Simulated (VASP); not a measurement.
# AlN (F-43m) in VASP: notebook

AlN is run at these levels: PBE; tasks: single point, relaxation of cell and atoms.

All numbers are computed with VASP 6.6.1; they aren't measurements. Logs are shortened: lines on timing, memory, paths and dates and some standing lists are left out, and cuts for length are marked.

### 1 The cell of the first run

The structure is cubic, space group F-43m (No. 216). The conventional cell has a = 4.403 Å, b = 4.403 Å, c = 4.403 Å, α = 90.00°, β = 90.00°, γ = 90.00°. Within 2.5 Å of Al (site symmetry -43m) lie 4 N at 1.91 Å. N (site symmetry -43m) has 4 Al at 1.91 Å within 2.5 Å.

### 2 Single point, PBE

File INCAR:

```
SYSTEM = AlN
ALGO     = Normal         ! electronic algorithm
EDIFF    = 1E-6           ! SCF threshold, eV
ENCUT    = 600            ! plane-wave cutoff, eV
GGA      = PE             ! functional
GGA_COMPAT= .False.      
ISIF     = 2              ! what is computed and relaxed
ISMEAR   = 0              ! smearing method
LASPH    = .True.         ! aspherical terms in the spheres
LCHARG   = .False.        ! write CHGCAR
LREAL    = .False.        ! projectors in reciprocal space
LWAVE    = .False.        ! write WAVECAR
NBANDS   = 11             ! bands
NELM     = 120            ! most SCF steps
PREC     = Accurate       ! precision mode
SIGMA    = 0.02           ! smearing width, eV
```

File KPOINTS:

```
k-points
0
Gamma
  10 10 10
  0 0 0
```

File POSCAR:

```
AlN
1.0
    0.0000000000      2.2015870954      2.2015870954
    2.2015870954      0.0000000000      2.2015870954
    2.2015870954      2.2015870954      0.0000000000
Al N
1 1
Direct
    0.0000000000      0.0000000000      0.0000000000
    0.2500000000      0.2500000000      0.2500000000
```

Potentials or basis: VASP PAW PBE potentials, release 64 (Al, N).

On the command line:

```console
$ cat potpaw_PBE.64/Al/POTCAR potpaw_PBE.64/N/POTCAR > POTCAR
$ mpirun -np 1 vasp_std > vasp.out
```

OUTCAR:

```text
SYSTEM = AlN
   EDIFF = 1E-6
   ENCUT = 600
   GGA = PE
   ISIF = 2
   ISMEAR = 0
   LASPH = .True.
   LREAL = .False.
   NELM = 120
   PREC = Accurate

 ion  position               nearest neighbor table
   1  0.000  0.000  0.000-   2 1.91   2 1.91   2 1.91   2 1.91
   2  0.250  0.250  0.250-   1 1.91   1 1.91   1 1.91   1 1.91

  LATTYP: Found a face centered cubic cell.
 ALAT       =     4.4031741908

  Lattice vectors:

 A1 = (   0.0000000000,   2.2015870954,   2.2015870954)
 A2 = (   2.2015870954,   0.0000000000,   2.2015870954)
 A3 = (   2.2015870954,   2.2015870954,   0.0000000000)

Analysis of symmetry for initial positions (statically):
=====================================================================
 Subroutine PRICEL returns:
 Original cell was already a primitive cell.

 Routine SETGRP: Setting up the symmetry group for a
 face centered cubic supercell.

 Subroutine GETGRP returns: Found 24 space group operations
 (whereof 24 operations were pure point group operations)
 out of a pool of 48 trial point group operations.

The static configuration has the point symmetry T_d .

Analysis of symmetry for dynamics (positions and initial velocities):
=====================================================================
 Subroutine PRICEL returns:
 Original cell was already a primitive cell.

 Routine SETGRP: Setting up the symmetry group for a
 face centered cubic supercell.

 Subroutine GETGRP returns: Found 24 space group operations
 (whereof 24 operations were pure point group operations)
 out of a pool of 48 trial point group operations.

The dynamic configuration has the point symmetry T_d .

 Subroutine INISYM returns: Found 24 space group operations
 (whereof 24 operations are pure point group operations),
 and found     1 'primitive' translations

----------------------------------------------------------------------------------------

                                     Primitive cell

  volume of cell :      21.3421

  direct lattice vectors                    reciprocal lattice vectors
     0.000000000  2.201587095  2.201587095    -0.227108889  0.227108889  0.227108889
     2.201587095  0.000000000  2.201587095     0.227108889 -0.227108889  0.227108889
     2.201587095  2.201587095  0.000000000     0.227108889  0.227108889 -0.227108889

  length of vectors
     3.113514329  3.113514329  3.113514329     0.393364135  0.393364135  0.393364135

  position of ions in fractional coordinates (direct lattice)
     0.000000000  0.000000000  0.000000000
     0.250000000  0.250000000  0.250000000

  ion indices of the primitive-cell ions
   primitive index   ion index
                 1           1
                 2           2

----------------------------------------------------------------------------------------

 KPOINTS: k-points

Automatic generation of k-mesh.
 Grid dimensions read from file:
 generate k-points for:   10   10   10

 Generating k-lattice:

  Cartesian coordinates                     Fractional coordinates (reciprocal lattice)
    -0.022710889  0.022710889  0.022710889     0.100000000  0.000000000  0.000000000
     0.022710889 -0.022710889  0.022710889     0.000000000  0.100000000  0.000000000
     0.022710889  0.022710889 -0.022710889     0.000000000  0.000000000  0.100000000

  Length of vectors
     0.039336414  0.039336414  0.039336414

  Shift w.r.t. Gamma in fractional coordinates (k-lattice)
     0.000000000  0.000000000  0.000000000

 Subroutine IBZKPT returns following result:
 ===========================================

 Found     47 irreducible k-points:

 Following reciprocal coordinates:
            Coordinates               Weight
  0.000000  0.000000  0.000000      1.000000
  0.100000  0.000000  0.000000      8.000000
  0.200000  0.000000  0.000000      8.000000
  0.300000  0.000000  0.000000      8.000000
  0.400000  0.000000  0.000000      8.000000
  0.500000  0.000000  0.000000      4.000000
[... 16 lines left out ...]
  0.300000  0.300000  0.000000      6.000000
  0.400000  0.300000  0.000000     24.000000
 [... further k-points ...]
   k-points           NKPTS =     47   k-points in BZ     NKDIM =     47   number of bands    NBANDS=     11
   number of dos      NEDOS =    301   number of ions     NIONS =      2
   total plane-waves  NPLWV =  21952
   dimension x,y,z NGX =    28 NGY =   28 NGZ =   28
   dimension x,y,z NGXF=    56 NGYF=   56 NGZF=   56
   ions per type =               1   1
   NGX,Y,Z   is equivalent  to a cutoff of  14.95, 14.95, 14.95 a.u.
   NGXF,Y,Z  is equivalent  to a cutoff of  29.90, 29.90, 29.90 a.u.
 SYSTEM =  AlN
   PREC   = accura    normal or accurate (medium, high low for compatibility)
   ISTART =      0    job   : 0-new  1-cont  2-samecut
   ICHARG =      2    charge: 1-file 2-atom 10-const
   ISPIN  =      1    spin polarized calculation?
   LNONCOLLINEAR =      F non collinear calculations
   LSORBIT =      F    spin-orbit coupling
   LASPH  =      T    aspherical Exc in radial PAW
   ENCUT  =  600.0 eV  44.10 Ry    6.64 a.u.   6.22  6.22  6.22*2*pi/ulx,y,z
   NELM   =    120;   NELMIN=  2; NELMDL= -5     # of ELM steps
   EDIFF  = 0.1E-05   stopping-criterion for ELM
   LREAL  =      F    real-space projection
   EDIFFG = 0.1E-04   stopping-criterion for IOM
   NSW    =      0    number of steps for IOM
   IBRION =     -1    ionic relax: 0-MD 1-quasi-New 2-CG
   NFREE  =      0    steps in history (QN), initial steepest desc. (CG)
   ISIF   =      2    stress and relaxation
   ISYM   =      2    0-nonsym 1-usesym 2-fastsym
   POTIM  = 0.5000    time-step for ionic-motion
   TEBEG  =    0.0;   TEEND  =   0.0 temperature during run
   PSTRESS=    0.0 pullay stress
   NELECT =       8.0000    total number of electrons
   NUPDOWN=      -1.0000    fix difference up-down
   EMIN   =  10.00;   EMAX   =-10.00  energy-range for DOS
   EFERMI =   0.00;   METHOD = LEGACY
   ISMEAR =     0;   SIGMA  =   0.02  broadening in eV -4-tet -1-fermi 0-gaus
   EFERMI_NEDOS =   21; number of points for ismear=-14 and -15
   IALGO  =     38    algorithm
   IMIX   =      4    mixing-type and parameters
     AMIX     =   0.40;   BMIX     =  1.00
     AMIX_MAG =   1.60;   BMIX_MAG =  1.00
  volume/ion in A,a.u.               =      10.67        72.01
  Fermi-wavevector in a.u.,A,eV,Ry     =   1.180390  2.230614 18.957286  1.393321
  Thomas-Fermi vector in A             =   2.316684
   LORBIT       =      0    0 simple, 1 ext, 2 COOP (PROOUT), +10 PAW based schemes
   GGA     = PE    functional components
   LHFCALC =     F    Hartree Fock is set to
   AEXX    =    0.0000 exact exchange contribution
   IVDW    =     0    specifies the selected vdW correction
   LEPSILON=     F    determine dielectric tensor
   LRPA    =     F    only Hartree local field effects (RPA)
 non-spin polarized calculation
 Gauss-broadening in eV      SIGMA  =   0.02
  energy-cutoff  :      600.00
  volume of cell :       21.34
 maximum number of plane-waves:       728
 NGX is ok and might be reduce to    28

 number of electron       8.0000000 magnetization

 Free energy of the ion-electron system (eV)
  ---------------------------------------------------
  ext. energy  EPLUGINS =         0.00000000
  ---------------------------------------------------
  free energy    TOTEN  =       -14.84892104 eV

  energy without entropy =      -14.84892104  energy(sigma->0) =      -14.84892104

 E-fermi :   5.9284     XC(G=0): -10.8293

 val. band max:        5.7449334466   @ k =   0.0000   0.0000   0.0000
 cond. band min:       9.0500395003   @ k =   0.5000   0.5000   0.0000
 fundamental gap:      3.3051060537
 Fermi energy:         5.9284378547

 k-point     1 :       0.0000    0.0000    0.0000
  band No.  band energies     occupation
      1      -9.0983      2.00000
      2       5.7449      2.00000
      3       5.7449      2.00000
      4       5.7449      2.00000
      5       9.7294      0.00000
      6      18.0686      0.00000
      7      18.0686      0.00000
      8      18.0686      0.00000
      9      23.2414      0.00000
     10      23.2414      0.00000
     11      24.5968      0.00000

 k-point     2 :       0.1000    0.0000    0.0000
  band No.  band energies     occupation
      1      -8.9560      2.00000
      2       4.9339      2.00000
      3       5.6936      2.00000
      4       5.6936      2.00000
      5      10.3967      0.00000
      6      17.6814      0.00000
      7      18.1996      0.00000
      8      18.1996      0.00000
      9      22.0035      0.00000
     10      22.0035      0.00000
     11      23.8194      0.00000

 k-point     3 :       0.2000    0.0000    0.0000
  band No.  band energies     occupation
      1      -8.5518      2.00000
      2       3.3494      2.00000
      3       5.5656      2.00000
      4       5.5656      2.00000
      5      11.5219      0.00000
      6      16.8892      0.00000
      7      18.1492      0.00000
      8      18.1492      0.00000
      9      21.4633      0.00000
     10      21.4633      0.00000
     11      22.9430      0.00000

 k-point     4 :       0.3000    0.0000    0.0000
  band No.  band energies     occupation
      1      -7.9662      2.00000
      2       1.7366      2.00000
      3       5.4189      2.00000
      4       5.4189      2.00000
      5      12.3627      0.00000
      6      16.1505      0.00000
      7      17.5292      0.00000
      8      17.5292      0.00000
      9      22.4735      0.00000
     10      22.4735      0.00000
     11      22.7246      0.00000

 k-point     5 :       0.4000    0.0000    0.0000
  band No.  band energies     occupation
      1      -7.3837      2.00000
      2       0.4849      2.00000
      3       5.3083      2.00000
      4       5.3083      2.00000
      5      12.7863      0.00000
      6      15.6367      0.00000
      7      16.9530      0.00000
      8      16.9530      0.00000
      9      23.1104      0.00000
     10      24.2552      0.00000
     11      24.2552      0.00000
[... 211 lines left out ...]
 k-point    21 :      -0.3000    0.2000    0.0000
  band No.  band energies     occupation
      1      -7.2340      2.00000
      2       1.2102      2.00000
      3       3.5833      2.00000
      4       5.2294      2.00000
      5      13.5241      0.00000
      6      14.5906      0.00000
      7      17.2824      0.00000
      8      17.8858      0.00000
      9      21.9087      0.00000
     10      24.1345      0.00000
     11      26.7339      0.00000

 k-point    22 :      -0.2000    0.2000    0.0000
  band No.  band energies     occupation
      1      -7.7739      2.00000
      2       2.0303      2.00000
      3       4.0808      2.00000
      4       5.4900      2.00000
      5      13.1236      0.00000
      6      15.5199      0.00000
      7      16.9228      0.00000
      8      18.0686      0.00000
      9      20.5193      0.00000
     10      23.8870      0.00000
     11      26.8204      0.00000

 k-point    23 :       0.3000    0.3000    0.0000
  band No.  band energies     occupation
      1      -7.6020      2.00000
      2       2.2613      2.00000
      3       4.5238      2.00000
      4       4.5238      2.00000
      5      10.9972      0.00000
      6      15.2766      0.00000
      7      17.3763      0.00000
      8      19.9736      0.00000
      9      19.9736      0.00000
     10      25.8924      0.00000
     11      29.1070      0.00000

 k-point    24 :       0.4000    0.3000    0.0000
  band No.  band energies     occupation
      1      -7.1563      2.00000
      2       1.6448      2.00000
      3       4.0691      2.00000
      4       4.3621      2.00000
      5      10.6069      0.00000
      6      15.1170      0.00000
      7      17.7151      0.00000
      8      20.0698      0.00000
      9      20.5613      0.00000
     10      26.7825      0.00000
     11      28.8936      0.00000

 [... further k-points ...]

------------------------ aborting loop because EDIFF is reached ----------------------------------------

  FORCE on cell =-STRESS in cart. coord.  units (eV):
  Direction    XX          YY          ZZ          XY          YZ          ZX
  --------------------------------------------------------------------------------------
  -------------------------------------------------------------------------------------
  Total       -0.0544894     -0.0544894     -0.0544894      0.0000000      0.0000000      0.0000000
  in kB       -4.0905826     -4.0905826     -4.0905826      0.0000000      0.0000000      0.0000000
  external PRESSURE =      -4.0905826 kB  Pullay stress =       0.0000000 kB

 VOLUME and BASIS-vectors are now :
 -----------------------------------------------------------------------------
  energy-cutoff  :      600.00
  volume of cell :       21.34
      direct lattice vectors                 reciprocal lattice vectors
     0.000000000  2.201587095  2.201587095    -0.227108889  0.227108889  0.227108889
     2.201587095  0.000000000  2.201587095     0.227108889 -0.227108889  0.227108889
     2.201587095  2.201587095  0.000000000     0.227108889  0.227108889 -0.227108889

 POSITION                                       TOTAL-FORCE (eV/Angst)
 -----------------------------------------------------------------------------------
      0.00000      0.00000      0.00000         0.000000      0.000000      0.000000
      1.10079      1.10079      1.10079        -0.000000     -0.000000     -0.000000
 -----------------------------------------------------------------------------------
    total drift:                                0.000000      0.000000      0.000000

  FREE ENERGIE OF THE ION-ELECTRON SYSTEM (eV)
  ---------------------------------------------------
  free  energy   TOTEN  =       -14.8489210391 eV

  energy  without entropy=      -14.8489210391  energy(sigma->0) =      -14.84892104
```

Run time: 13 s. Hardware: 1 thread of Intel Xeon 8481C, shared host; peak memory 0.15 GiB.

What came out:

- Free energy: -14.8489 eV
- Pressure: -0.4 GPa
- Band gap on the k mesh: 3.31 eV (least direct gap 3.98 eV)

Levels at points of the mesh, in eV from the valence-band top:
```
           k point  band 2  band 3  band 4  band 5  band 6  band 7
(0.00, 0.00, 0.00)    0.00    0.00    0.00    3.98   12.32   12.32
(0.50, 0.00, 0.00)   -5.75   -0.48   -0.48    7.16    9.70   11.00
(0.50, 0.50, 0.00)   -4.83   -1.75   -1.75    3.31    8.47   13.64
```

(Continued in part 2 of 2.)
